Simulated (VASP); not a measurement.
# N (P6_3/mmc) in VASP: further runs

Runs on N. Level: PBE+D3(BJ). Tasks: single point.

All numbers are computed with VASP 6.6.1; they aren't measurements. Logs are shortened: lines on timing, memory, paths and dates and some standing lists are left out, and cuts for length are marked.

### 1 The cell of the first run

Symmetry: P6_3/mmc, No. 194, hexagonal system. The conventional cell has a = 3.603 Å, b = 3.603 Å, c = 7.352 Å, α = 90.00°, β = 90.00°, γ = 120.00°. Within 1.5 Å of N (site symmetry 3m) lie 1 N at 1.10 Å.

### 2 Single point, PBE+D3(BJ) (20.66 Å³/atom)

Input file INCAR:

```
SYSTEM = N
PREC = Accurate
ENCUT = 520
EDIFF = 1E-7
ISMEAR = 0
SIGMA = 0.02
LREAL = .False.
LASPH = .True.
NELM = 100
ALGO = Normal
ISIF = 2
LWAVE = .False.
LCHARG = .False.
GGA = PE
IVDW = 12
NBANDS = 18
```

Input file KPOINTS:

```
regular mesh
0
Gamma
  9 9 4
  0 0 0
```

Input file POSCAR:

```
N
1.0
    3.6025708241      0.0000000000      0.0000000000
   -1.8012854121      3.1199178526      0.0000000000
    0.0000000000      0.0000000000      7.3516157715
N
4
Direct
    0.3333333333      0.6666666667      0.3249446955
    0.3333333333      0.6666666667      0.1750553045
    0.6666666667      0.3333333333      0.8249446955
    0.6666666667      0.3333333333      0.6750553045
```

Potentials or basis: VASP PAW PBE potentials, release 64 (N).

On the command line:

```bash
$ cat potpaw_PBE.64/N/POTCAR > POTCAR
$ mpirun -np 1 vasp_std > vasp.out
```

OUTCAR:

```text
SYSTEM = N
   PREC = Accurate
   ENCUT = 520
   EDIFF = 1E-7
   ISMEAR = 0
   LREAL = .False.
   LASPH = .True.
   NELM = 100
   ISIF = 2
   GGA = PE
   IVDW = 12
 IVDW          = 12

 ion  position               nearest neighbor table
   1  0.333  0.667  0.325-   2 1.10
   2  0.333  0.667  0.175-   1 1.10
   3  0.667  0.333  0.825-   4 1.10
   4  0.667  0.333  0.675-   3 1.10

  LATTYP: Found a hexagonal cell.
 ALAT       =     3.6025708241
 C/A-ratio  =     2.0406582217

  Lattice vectors:

 A1 = (   3.6025708241,   0.0000000000,   0.0000000000)
 A2 = (  -1.8012854121,   3.1199178526,   0.0000000000)
 A3 = (   0.0000000000,   0.0000000000,   7.3516157715)

Analysis of symmetry for initial positions (statically):
=====================================================================
 Subroutine PRICEL returns:
 Original cell was already a primitive cell.

 Routine SETGRP: Setting up the symmetry group for a
 hexagonal supercell.

 Subroutine GETGRP returns: Found 24 space group operations
 (whereof 12 operations were pure point group operations)
 out of a pool of 24 trial point group operations.

The static configuration has the point symmetry D_3d.
 The point group associated with its full space group is D_6h.

Analysis of symmetry for dynamics (positions and initial velocities):
=====================================================================
 Subroutine PRICEL returns:
 Original cell was already a primitive cell.

 Routine SETGRP: Setting up the symmetry group for a
 hexagonal supercell.

 Subroutine GETGRP returns: Found 24 space group operations
 (whereof 12 operations were pure point group operations)
 out of a pool of 24 trial point group operations.

The dynamic configuration has the point symmetry D_3d.
 The point group associated with its full space group is D_6h.

 Subroutine INISYM returns: Found 24 space group operations
 (whereof 12 operations are pure point group operations),
 and found     1 'primitive' translations

----------------------------------------------------------------------------------------

                                     Primitive cell

  volume of cell :      82.6301

  direct lattice vectors                    reciprocal lattice vectors
     3.602570824  0.000000000  0.000000000     0.277579553  0.160260630  0.000000000
    -1.801285412  3.119917853  0.000000000     0.000000000  0.320521260  0.000000000
     0.000000000  0.000000000  7.351615771     0.000000000  0.000000000  0.136024519

  length of vectors
     3.602570824  3.602570824  7.351615771     0.320521260  0.320521260  0.136024519

  position of ions in fractional coordinates (direct lattice)
     0.333333333  0.666666667  0.324944696
     0.333333333  0.666666667  0.175055304
     0.666666667  0.333333333  0.824944696
     0.666666667  0.333333333  0.675055304

  ion indices of the primitive-cell ions
   primitive index   ion index
                 1           1
                 2           2
                 3           3
                 4           4

----------------------------------------------------------------------------------------

 KPOINTS: regular mesh

Automatic generation of k-mesh.
 Grid dimensions read from file:
 generate k-points for:    9    9    4

 Generating k-lattice:

  Cartesian coordinates                     Fractional coordinates (reciprocal lattice)
     0.030842173  0.017806737  0.000000000     0.111111111 -0.000000000  0.000000000
     0.000000000  0.035613473  0.000000000     0.000000000  0.111111111  0.000000000
     0.000000000  0.000000000  0.034006130     0.000000000  0.000000000  0.250000000

  Length of vectors
     0.035613473  0.035613473  0.034006130

  Shift w.r.t. Gamma in fractional coordinates (k-lattice)
     0.000000000  0.000000000  0.000000000

 Subroutine IBZKPT returns following result:
 ===========================================

 Found     36 irreducible k-points:

 Following reciprocal coordinates:
            Coordinates               Weight
  0.000000  0.000000  0.000000      1.000000
[... 45 lines left out ...]

 E-fermi :  -5.7470     XC(G=0):  -6.7693

 val. band max:       -5.9419098744   @ k =   0.1111   0.1111   0.0000
 cond. band min:       0.9324802523   @ k =   0.4444   0.1111   0.0000
 fundamental gap:      6.8743901267
 Fermi energy:        -5.7469719317

 k-point     1 :       0.0000    0.0000    0.0000
  band No.  band energies     occupation
      1     -24.6164      2.00000
      2     -24.5890      2.00000
      3     -10.2826      2.00000
      4      -9.3476      2.00000
      5      -7.5117      2.00000
      6      -7.5117      2.00000
[... 10 lines left out ...]
     17       6.9648      0.00000
     18      11.1148      0.00000

 k-point     2 :       0.1111   -0.0000    0.0000
  band No.  band energies     occupation
      1     -24.6078      2.00000
      2     -24.5820      2.00000
      3     -10.2344      2.00000
      4      -9.3470      2.00000
      5      -7.6788      2.00000
      6      -7.6032      2.00000
[... 10 lines left out ...]
     17       7.2548      0.00000
     18      11.2486      0.00000

 k-point     3 :       0.2222    0.0000    0.0000
  band No.  band energies     occupation
      1     -24.5857      2.00000
      2     -24.5643      2.00000
      3     -10.1022      2.00000
      4      -9.3530      2.00000
      5      -7.9567      2.00000
      6      -7.8229      2.00000
[... 10 lines left out ...]
     17       7.9737      0.00000
     18      10.0412      0.00000

 k-point     4 :       0.3333   -0.0000    0.0000
  band No.  band energies     occupation
      1     -24.5600      2.00000
      2     -24.5446      2.00000
      3      -9.9245      2.00000
      4      -9.3836      2.00000
      5      -8.1813      2.00000
      6      -8.0523      2.00000
[... 375 lines left out ...]
      4      -9.4932      2.00000
      5      -8.1301      2.00000
      6      -8.0506      2.00000
[... 10 lines left out ...]
     17       8.6531      0.00000
     18       9.2777      0.00000

 k-point    23 :       0.3333    0.2222    0.2500
  band No.  band energies     occupation
      1     -24.5330      2.00000
      2     -24.5288      2.00000
      3      -9.6674      2.00000
      4      -9.5222      2.00000
      5      -8.1670      2.00000
      6      -8.0901      2.00000
[... 10 lines left out ...]
     17       8.1533      0.00000
     18       8.8316      0.00000

 k-point    24 :       0.3333    0.3333    0.2500
  band No.  band energies     occupation
      1     -24.5270      2.00000
      2     -24.5270      2.00000
      3      -9.5791      2.00000
      4      -9.5791      2.00000
      5      -8.0778      2.00000
      6      -8.0065      2.00000
[... 10 lines left out ...]
     17       8.1057      0.00000
     18       8.8255      0.00000

 [... further k-points ...]

------------------------ aborting loop because EDIFF is reached ----------------------------------------

 Edisp (eV)   -0.24663

 E8    (eV) :    -0.0599

  FORCE on cell =-STRESS in cart. coord.  units (eV):
  Direction    XX          YY          ZZ          XY          YZ          ZX
  --------------------------------------------------------------------------------------
  -------------------------------------------------------------------------------------
  Total       0.11446     0.11446     3.87412    -0.00000     0.00000     0.00000
  in kB       2.21939     2.21939    75.11825    -0.00000     0.00000     0.00000
  external pressure =       26.52 kB  Pullay stress =        0.00 kB

 VOLUME and BASIS-vectors are now :
 -----------------------------------------------------------------------------
  energy-cutoff  :      520.00
  volume of cell :       82.63
      direct lattice vectors                 reciprocal lattice vectors
     3.602570824  0.000000000  0.000000000     0.277579553  0.160260630  0.000000000
    -1.801285412  3.119917853  0.000000000     0.000000000  0.320521260  0.000000000
     0.000000000  0.000000000  7.351615771     0.000000000  0.000000000  0.136024519

 POSITION                                       TOTAL-FORCE (eV/Angst)
 -----------------------------------------------------------------------------------
     -0.00000      2.07995      2.38887         0.000000      0.000000      1.740591
     -0.00000      2.07995      1.28694         0.000000     -0.000000     -1.740591
      1.80129      1.03997      6.06468        -0.000000      0.000000      1.740591
      1.80129      1.03997      4.96275        -0.000000      0.000000     -1.740591
 -----------------------------------------------------------------------------------
    total drift:                               -0.000000      0.000000     -0.000000

  FREE ENERGIE OF THE ION-ELECTRON SYSTEM (eV)
  ---------------------------------------------------
  free  energy   TOTEN  =       -33.4767494426 eV

  energy  without entropy=      -33.4767494426  energy(sigma->0) =      -33.47674944
```

Wall time 84 s (1 thread of Intel Xeon 8259CL, shared host); peak memory 0.21 GiB.

Results:

| Property | Result |
| --- | --- |
| Free energy | -33.4767 eV |
| Pressure | 2.7 GPa |
| Largest force | 1.741 eV/Å |
| Band gap on the k mesh | 6.87 eV (least direct gap 6.97 eV) |
| Dispersion energy per atom | -0.062 eV |

Forces on the atoms (eV/Å):
```
N    0.000  0.000  1.741
N    0.000  0.000 -1.741
N    0.000  0.000  1.741
N    0.000  0.000 -1.741
```

Caveat: the standard files for N, O and F lose accuracy on very short bonds; the stress differs along the axes, from 0 to 8 GPa; forces of over 1 eV/Å act on the atoms, so gaps and moduli don't describe the material at rest. A k mesh can miss the band edges.

### 3 Single point, PBE+D3(BJ) (21.36 Å³/atom)

This run uses another cell than the first one, of 21.36 Å³/atom.

Input file INCAR:

```
PREC = Accurate
ENCUT = 520
EDIFF = 1E-7
ISMEAR = 0
SIGMA = 0.02
LREAL = False
LASPH = True
NELM = 100
ALGO = Normal
ISIF = 2
LWAVE = False
LCHARG = False
GGA = PE
IVDW = 12
NBANDS = 18
```

Input file KPOINTS:

```
Automatic mesh
0
Gamma
  9 9 4
```

Input file POSCAR:

```
N
1.0
    3.6488277856      0.0000000000      0.0000000000
   -1.8244138928      3.1599775564      0.0000000000
    0.0000000000      0.0000000000      7.4107104211
N
4
Direct
    0.3333333333      0.6666666667      0.3243481465
    0.3333333333      0.6666666667      0.1756518535
    0.6666666667      0.3333333333      0.8243481465
    0.6666666667      0.3333333333      0.6756518535
```

Potentials or basis: VASP PAW PBE potentials, release 64 (N).

On the command line:

```bash
$ cat potpaw_PBE.64/N/POTCAR > POTCAR
$ mpirun -np 1 vasp_std > vasp.out
```

Wall time 91 s (1 thread of Intel Xeon 8259CL, shared host); peak memory 0.21 GiB.

The run converged. Its results:

```
Free energy                : -33.4829 eV
Pressure                   : 2.4 GPa
Largest force              : 1.751 eV/Å
Band gap on the k mesh     : 6.95 eV (least direct gap 7.04 eV)
Dispersion energy per atom : -0.059 eV
```

Forces on the atoms (eV/Å):
```
N    0.000  0.000  1.751
N    0.000  0.000 -1.751
N    0.000  0.000  1.751
N    0.000  0.000 -1.751
```

Stress tensor (GPa, compression positive):
```
0.08 0.00 0.00
0.00 0.08 0.00
0.00 0.00 7.17
```

Levels at points of the mesh, in eV from the valence-band top:
```csv
k point,band 7,band 8,band 9,band 10,band 11,band 12,band 13,band 14
"(0.00, 0.00, 0.00)",-1.50,-1.50,-1.28,-0.02,8.16,8.16,8.48,8.48
"(0.00, 0.00, 0.50)",-1.53,-1.53,-0.58,-0.58,8.32,8.32,8.32,8.32
```

Caveat: the standard files for N, O and F lose accuracy on very short bonds; the stress differs along the axes, from 0 to 7 GPa; forces of over 1 eV/Å act on the atoms, so gaps and moduli don't describe the material at rest.

### 4 Single point, PBE+D3(BJ) (22.07 Å³/atom)

This run uses another cell than the first one, of 22.07 Å³/atom.

Input file INCAR:

```
  PREC = Accurate
  ENCUT = 520
  EDIFF = 1E-6
  ISMEAR = 0
  SIGMA = 0.02
  LREAL = F
  LASPH = T
  NELM = 60
  ALGO = Normal
  ISIF = 2
  LWAVE = F
  LCHARG = F
  GGA = PE
  IVDW = 12
  NBANDS = 18
```

Input file KPOINTS:

```
regular mesh
0
Gamma
  9 9 4
```

Input file POSCAR:

```
N
1.0
    3.7019993885      0.0000000000      0.0000000000
   -1.8509996943      3.2060255152      0.0000000000
    0.0000000000      0.0000000000      7.4367015362
N
4
Direct
    0.3333333333      0.6666666667      0.3240925778
    0.3333333333      0.6666666667      0.1759074222
    0.6666666667      0.3333333333      0.8240925778
    0.6666666667      0.3333333333      0.6759074222
```

On the command line:

```bash
$ cat potpaw_PBE.64/N/POTCAR > POTCAR
$ mpirun -np 1 vasp_std > vasp.out
```

Run time: 81 s. Hardware: 1 thread of Intel Xeon 8259CL, shared host; peak memory 0.21 GiB.

It converged, with:

* Free energy: -33.4869 eV
* Pressure: 2.2 GPa
* Largest force: 1.750 eV/Å
* Band gap on the k mesh: 7.00 eV (least direct gap 7.10 eV)
* Dispersion energy per atom: -0.056 eV

Forces on the atoms (eV/Å):
```
N    0.000  0.000  1.750
N    0.000  0.000 -1.750
N    0.000  0.000  1.750
N    0.000  0.000 -1.750
```

Stress tensor (GPa, compression positive):
```
-0.05  0.00  0.00
 0.00 -0.05  0.00
 0.00  0.00  6.84
```

Levels at points of the mesh, in eV from the valence-band top:
```
           k point  band 6  band 7  band 8  band 9  band 10  band 11  band 12  band 13  band 14  band 15
(0.00, 0.00, 0.00)   -1.57   -1.51   -1.51   -1.21    -0.01     8.15     8.15     8.46     8.46    10.73
(0.00, 0.00, 0.50)   -1.54   -1.54   -1.54   -0.55    -0.55     8.30     8.30     8.30     8.30    10.80
```

Caveat: the standard files for N, O and F lose accuracy on very short bonds; the stress differs along the axes, from -0 to 7 GPa; forces of over 1 eV/Å act on the atoms, so gaps and moduli don't describe the material at rest. A k mesh can miss the band edges.

### 5 Single point, PBE+D3(BJ) (22.77 Å³/atom)

This run uses another cell than the first one, of 22.77 Å³/atom.

Input file INCAR:

```
SYSTEM = N
ALGO = Normal
EDIFF = 1E-6
ENCUT = 520
GGA = PE
ISIF = 2
ISMEAR = 0
IVDW = 12
LASPH = .TRUE.
LCHARG = .TRUE.
LELF = .TRUE.
LREAL = .FALSE.
LVHAR = .TRUE.
LWAVE = .FALSE.
NBANDS = 18
NELM = 80
PREC = Accurate
SIGMA = 0.02
```

Input file KPOINTS:

```
k-points
0
G
  9 9 4
  0 0 0
```

Input file POSCAR:

```
N
1.0
    3.7588126208      0.0000000000      0.0000000000
   -1.8794063104      3.2552272177      0.0000000000
    0.0000000000      0.0000000000      7.4438148970
N
4
Direct
    0.3333333333      0.6666666667      0.3240222300
    0.3333333333      0.6666666667      0.1759777700
    0.6666666667      0.3333333333      0.8240222300
    0.6666666667      0.3333333333      0.6759777700
```

On the command line:

```bash
$ cat potpaw_PBE.64/N/POTCAR > POTCAR
$ mpirun -np 1 vasp_std > vasp.out
```

Run time: 78 s. Hardware: 1 thread of Intel Xeon 8259CL, shared host; peak memory 0.21 GiB.

The run converged. Its results:

* Free energy: -33.4889 eV
* Pressure: 2.1 GPa
* Largest force: 1.756 eV/Å
* Band gap on the k mesh: 7.05 eV (least direct gap 7.15 eV)
* Dispersion energy per atom: -0.054 eV

Forces on the atoms (eV/Å):
```
N    0.000  0.000  1.756
N    0.000  0.000 -1.756
N    0.000  0.000  1.756
N    0.000  0.000 -1.756
```

Stress tensor (GPa, compression positive):
```
-0.14  0.00  0.00
 0.00 -0.14  0.00
 0.00  0.00  6.58
```

Levels at points of the mesh, in eV from the valence-band top:
```tsv
k point	band 8	band 9	band 10	band 11	band 12	band 13
(0.00, 0.00, 0.00)	-1.53	-1.16	0.00	8.12	8.12	8.44
(0.00, 0.00, 0.50)	-1.56	-0.52	-0.52	8.28	8.28	8.28
```

Caveat: the standard files for N, O and F lose accuracy on very short bonds; the stress differs along the axes, from -0 to 7 GPa; forces of over 1 eV/Å act on the atoms, so gaps and moduli don't describe the material at rest.

### 6 Single point, PBE+D3(BJ)

This run uses another cell than the first one, of 23.47 Å³/atom.

Input file INCAR:

```
ALGO = Normal ; EDIFF = 1E-7
ENCUT = 520 ; GGA = PE
ISIF = 2 ; ISMEAR = 0
IVDW = 12 ; LASPH = T
LCHARG = T ; LELF = T
LREAL = F ; LVHAR = T
LWAVE = F ; NBANDS = 18
NELM = 60 ; PREC = Accurate
SIGMA = 0.02
```

Input file KPOINTS:

```
k-points
0
Gamma
  9 9 4
```

Input file POSCAR:

```
N
1.0
    3.8218892929      0.0000000000      0.0000000000
   -1.9109446464      3.3098532181      0.0000000000
    0.0000000000      0.0000000000      7.4228208320
N
4
Direct
    0.3333333333      0.6666666667      0.3242381484
    0.3333333333      0.6666666667      0.1757618516
    0.6666666667      0.3333333333      0.8242381484
    0.6666666667      0.3333333333      0.6757618516
```

Potentials or basis: VASP PAW PBE potentials, release 64 (N).

On the command line:

```bash
$ cat potpaw_PBE.64/N/POTCAR > POTCAR
$ mpirun -np 1 vasp_std > vasp.out
```

Wall time 90 s (1 thread of Intel Xeon 8259CL, shared host); peak memory 0.21 GiB.

The run converged. Its results:

```yaml
Free_energy: -33.4896 eV
Pressure: 2.0 GPa
Largest_force: 1.745 eV/Å
Band_gap_on_the_k_mesh: 7.09 eV (least direct gap 7.20 eV)
Dispersion_energy_per_atom: -0.051 eV
```

Forces in eV/Å, atoms in the order of the input:
```
N    0.000  0.000  1.745
N    0.000  0.000 -1.745
N    0.000  0.000  1.745
N    0.000  0.000 -1.745
```

Stress tensor (GPa, compression positive):
```
-0.21  0.00  0.00
 0.00 -0.21  0.00
 0.00  0.00  6.30
```

Levels at points of the mesh, in eV from the valence-band top:
```tsv
k point	band 8	band 9	band 10	band 11	band 12	band 13
(0.00, 0.00, 0.00)	-1.55	-1.12	0.00	8.08	8.08	8.41
(0.00, 0.00, 0.50)	-1.58	-0.51	-0.51	8.24	8.24	8.24
```

Caveat: the standard files for N, O and F lose accuracy on very short bonds; the stress differs along the axes, from -0 to 6 GPa; forces of over 1 eV/Å act on the atoms, so gaps and moduli don't describe the material at rest.

### 7 Overview

| cell | gap on the mesh (eV) | pressure (GPa) | largest force (eV/Å) |
| --- | --- | --- | --- |
| a = 3.603, b = 3.603, c = 7.352 Å, angles 90.0, 90.0, 120.0°, 4 atoms, atomic positions A | 6.87 | 2.7 | 1.74 |
| a = 3.649, b = 3.649, c = 7.411 Å, angles 90.0, 90.0, 120.0°, 4 atoms, atomic positions B | 6.95 | 2.4 | 1.75 |
| a = 3.702, b = 3.702, c = 7.437 Å, angles 90.0, 90.0, 120.0°, 4 atoms, atomic positions C | 7.00 | 2.2 | 1.75 |
| a = 3.759, b = 3.759, c = 7.444 Å, angles 90.0, 90.0, 120.0°, 4 atoms, atomic positions D | 7.05 | 2.1 | 1.76 |
| a = 3.822, b = 3.822, c = 7.423 Å, angles 90.0, 90.0, 120.0°, 4 atoms, atomic positions E | 7.09 | 2.0 | 1.75 |

Alike in all rows: task single point; level PBE+D3(BJ); potentials or basis VASP PAW PBE potentials, release 64 (N); no spin polarisation; k mesh 9 × 9 × 4; cutoff (eV) 520; smearing gaussian 0.02 eV.

Caveats: the standard files for N, O and F lose accuracy on very short bonds; forces of over 1 eV/Å act on the atoms, so gaps and moduli don't describe the material at rest; the stress differs along the axes, from -0 to 7 GPa (at least some runs); the stress differs along the axes, from 0 to 8 GPa (at least some runs); the stress differs along the axes, from 0 to 7 GPa (at least some runs); the stress differs along the axes, from -0 to 6 GPa (at least some runs).

Total energies depend on the potentials used, so only differences within one code and one set of settings carry meaning.
